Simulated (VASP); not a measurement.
# As in VASP: single point with PBE+D3(BJ)

Aim: the single point of As with PBE+D3(BJ).

Program: VASP 6.6.1. These are calculated values, not measurements. Logs are shortened: lines on timing, memory, paths and dates and some standing lists are left out, and cuts for length are marked.

### Step 1. The cell of the first run

The cell holds a slab with vacuum, 2 atoms: a = 3.571 Å, b = 3.571 Å, c = 26.889 Å, α = 90.00°, β = 90.00°, γ = 120.00°.

### Step 2. Single point, PBE+D3(BJ)

INCAR reads:

```
  PREC = Accurate
  ENCUT = 400
  EDIFF = 1E-6
  ISMEAR = 0
  SIGMA = 0.04
  LREAL = F
  LASPH = T
  NELM = 120
  ALGO = Normal
  ISIF = 2
  LWAVE = F
  LCHARG = T
  LDIPOL = T
  IDIPOL = 3
  DIPOL = 0.5 0.5 0.722
  GGA = PE
  IVDW = 12
  LELF = T
  LVHAR = T
  LVACPOTAV = T
  NBANDS = 12
  GGA_COMPAT = F
  NELMDL = -8
```

KPOINTS reads:

```
regular mesh
0
Gamma
  12 12 1
```

POSCAR reads:

```
As
1.0
    3.5708955074      0.0000000000      0.0000000000
   -1.7854477537      3.0924862237      0.0000000000
    0.0000000000      0.0000000000     26.8892380006
As
2
Direct
    0.0000000000      1.0000000000      0.6963730337
    0.6666666667      0.3333333333      0.7482779630
```

Potentials or basis: VASP PAW PBE potentials, release 64 (As).

Started as:

```bash
cat potpaw_PBE.64/As/POTCAR > POTCAR
mpirun -np 1 vasp_std > vasp.out
```

OUTCAR:

```text
PREC = Accurate
   ENCUT = 400
   EDIFF = 1E-6
   ISMEAR = 0
   LREAL = F
   LASPH = T
   NELM = 120
   ISIF = 2
   GGA = PE
   IVDW = 12
   NELMDL = -8
 IVDW          = 12

 ion  position               nearest neighbor table
   1  0.000  0.000  0.696-   2 2.49   2 2.49   2 2.49
   2  0.667  0.333  0.748-   1 2.49   1 2.49   1 2.49

  LATTYP: Found a hexagonal cell.
 ALAT       =     3.5708955074
 C/A-ratio  =     7.5301105689

  Lattice vectors:

 A1 = (   3.5708955074,   0.0000000000,   0.0000000000)
 A2 = (  -1.7854477537,   3.0924862237,   0.0000000000)
 A3 = (   0.0000000000,   0.0000000000,  26.8892380006)

Analysis of symmetry for initial positions (statically):
=====================================================================
 Subroutine PRICEL returns:
 Original cell was already a primitive cell.

 Routine SETGRP: Setting up the symmetry group for a
 hexagonal supercell.

 Subroutine GETGRP returns: Found 12 space group operations
 (whereof  6 operations were pure point group operations)
 out of a pool of 24 trial point group operations.

The static configuration has the point symmetry C_3v.
 The point group associated with its full space group is D_3d.

Analysis of symmetry for dynamics (positions and initial velocities):
=====================================================================
 Subroutine PRICEL returns:
 Original cell was already a primitive cell.

 Routine SETGRP: Setting up the symmetry group for a
 hexagonal supercell.

 Subroutine GETGRP returns: Found 12 space group operations
 (whereof  6 operations were pure point group operations)
 out of a pool of 24 trial point group operations.

The dynamic configuration has the point symmetry C_3v.
 The point group associated with its full space group is D_3d.

 Subroutine INISYM returns: Found 12 space group operations
 (whereof  6 operations are pure point group operations),
 and found     1 'primitive' translations

----------------------------------------------------------------------------------------

                                     Primitive cell

  volume of cell :     296.9364

  direct lattice vectors                    reciprocal lattice vectors
     3.570895507  0.000000000  0.000000000     0.280041798  0.161682208  0.000000000
    -1.785447754  3.092486224  0.000000000     0.000000000  0.323364415  0.000000000
     0.000000000  0.000000000 26.889238001     0.000000000  0.000000000  0.037189600
[... 91 lines left out ...]
   EMIN   =  10.00;   EMAX   =-10.00  energy-range for DOS
   EFERMI =   0.00;   METHOD = LEGACY
   ISMEAR =     0;   SIGMA  =   0.04  broadening in eV -4-tet -1-fermi 0-gaus
   EFERMI_NEDOS =   21; number of points for ismear=-14 and -15
   IALGO  =     38    algorithm
   IMIX   =      4    mixing-type and parameters
     AMIX     =   0.40;   BMIX     =  1.00
     AMIX_MAG =   1.60;   BMIX_MAG =  1.00
  volume/ion in A,a.u.               =     148.47      1001.91
  Fermi-wavevector in a.u.,A,eV,Ry     =   0.528673  0.999047  3.802760  0.279495
  Thomas-Fermi vector in A             =   1.550413
   LORBIT       =      0    0 simple, 1 ext, 2 COOP (PROOUT), +10 PAW based schemes
   GGA     = PE    functional components
   LHFCALC =     F    Hartree Fock is set to
   AEXX    =    0.0000 exact exchange contribution
   IVDW    =    12    specifies the selected vdW correction
   LEPSILON=     F    determine dielectric tensor
   LRPA    =     F    only Hartree local field effects (RPA)
 non-spin polarized calculation
 Gauss-broadening in eV      SIGMA  =   0.04
  energy-cutoff  :      400.00
  volume of cell :      296.94
 maximum number of plane-waves:      5420
 NGX is ok and might be reduce to    24

 dipolmoment           0.000000      0.000000     -0.000048 electrons x Angstroem

 number of electron      10.0000000 magnetization

 dipolmoment           0.000000      0.000000      0.000002 electrons x Angstroem

 Free energy of the ion-electron system (eV)
  ---------------------------------------------------
  ext. energy  EPLUGINS =         0.00000000
  ---------------------------------------------------
  free energy    TOTEN  =        -9.32789294 eV

  energy without entropy =       -9.32789294  energy(sigma->0) =       -9.32789294

 E-fermi :  -3.6811     XC(G=0):  -1.9647

 val. band max:       -3.8732562956   @ k =   0.0000   0.0000   0.0000
 cond. band min:      -2.3137841614   @ k =   0.3333   0.0000   0.0000
 fundamental gap:      1.5594721342
 Fermi energy:        -3.6810987778

 k-point     1 :       0.0000    0.0000    0.0000
  band No.  band energies     occupation
      1     -17.5564      2.00000
      2     -11.1399      2.00000
      3      -4.5506      2.00000
      4      -3.8733      2.00000
      5      -3.8733      2.00000
      6      -1.8343      0.00000
      7      -0.3479      0.00000
      8      -0.3479      0.00000
      9       0.8981      0.00000
     10       1.1574      0.00000
     11       1.5792      0.00000
     12       1.8743      0.00000
[... 256 lines left out ...]
 k-point    19 :       0.3333    0.3333    0.0000
  band No.  band energies     occupation
      1     -13.9064      2.00000
      2     -13.9064      2.00000
      3      -8.3923      2.00000
      4      -5.9497      2.00000
      5      -5.9497      2.00000
      6      -1.9717      0.00000
      7       0.6821      0.00000
      8       0.6821      0.00000
      9       4.1743      0.00000
     10       5.1040      0.00000
     11       5.1040      0.00000
     12       5.8767      0.00000

------------------------ aborting loop because EDIFF is reached ----------------------------------------

 Edisp (eV)   -0.42379

 E8    (eV) :    -0.1923

  FORCE on cell =-STRESS in cart. coord.  units (eV):
  Direction    XX          YY          ZZ          XY          YZ          ZX
  --------------------------------------------------------------------------------------
  -------------------------------------------------------------------------------------
  Total       0.08874     0.08874     0.16532     0.00000     0.00000     0.00000
  in kB       0.47880     0.47880     0.89204     0.00000     0.00000     0.00000
  external pressure =        0.62 kB  Pullay stress =        0.00 kB

 VOLUME and BASIS-vectors are now :
 -----------------------------------------------------------------------------
  energy-cutoff  :      400.00
  volume of cell :      296.94
      direct lattice vectors                 reciprocal lattice vectors
     3.570895507  0.000000000  0.000000000     0.280041798  0.161682208  0.000000000
    -1.785447754  3.092486224  0.000000000     0.000000000  0.323364415  0.000000000
     0.000000000  0.000000000 26.889238001     0.000000000  0.000000000  0.037189600

 POSITION                                       TOTAL-FORCE (eV/Angst)
 -----------------------------------------------------------------------------------
      0.00000      0.00000     18.72494         0.000000     -0.000000     -0.123921
      1.78545      1.03083     20.12062        -0.000000      0.000000      0.123921
 -----------------------------------------------------------------------------------
    total drift:                               -0.000000      0.000000      0.000015

  FREE ENERGIE OF THE ION-ELECTRON SYSTEM (eV)
  ---------------------------------------------------
  free  energy   TOTEN  =        -9.7516830823 eV

  energy  without entropy=       -9.7516830823  energy(sigma->0) =       -9.75168308

 vacuum level on the upper side and lower side of the slab         1.424         1.424
```

OSZICAR:

```text
N       E                     dE             d eps       ncg     rms          rms(c)
DAV:   1     0.580705280080E+02    0.58071E+02   -0.24470E+03   456   0.430E+02
DAV:   2    -0.279449081375E+01   -0.60865E+02   -0.53172E+02   676   0.877E+01
DAV:   3    -0.930449269585E+01   -0.65100E+01   -0.64954E+01   688   0.363E+01
[... 14 lines left out ...]
DAV:  18    -0.932787185702E+01   -0.11533E-04   -0.31151E-07   652   0.120E-03    0.464E-04
DAV:  19    -0.932788505808E+01   -0.13201E-04   -0.60278E-07   592   0.184E-03    0.359E-04
DAV:  20    -0.932789092029E+01   -0.58622E-05   -0.20981E-07   556   0.917E-04    0.323E-04
DAV:  21    -0.932789226999E+01   -0.13497E-05   -0.21910E-08   472   0.326E-04    0.164E-04
DAV:  22    -0.932789293875E+01   -0.66876E-06   -0.14914E-08   504   0.263E-04
   1 F= -.97516831E+01 E0= -.97516831E+01  d E =-.297555E-13
```

Run time: 57 s. Hardware: 1 thread of Intel Xeon 8481C, shared host; peak memory 0.31 GiB.

What came out:

- Free energy: -9.7517 eV
- Largest force: 0.124 eV/Å
- Band gap on the k mesh: 1.56 eV (least direct gap 2.04 eV)
- Dispersion energy per atom: -0.212 eV

Forces on the atoms (eV/Å):
```
As   0.000  0.000 -0.124
As   0.000  0.000  0.124
```

Levels at points of the mesh, in eV from the valence-band top:
| k point | band 2 | band 3 | band 4 | band 5 | band 6 | band 7 | band 8 | band 9 |
| --- | --- | --- | --- | --- | --- | --- | --- | --- |
| (0.00, 0.00, 0.00) | -7.27 | -0.68 | 0.00 | 0.00 | 2.04 | 3.53 | 3.53 | 4.77 |
| (0.50, 0.00, 0.00) | -9.21 | -3.52 | -1.94 | -1.67 | 1.94 | 3.07 | 4.53 | 6.20 |
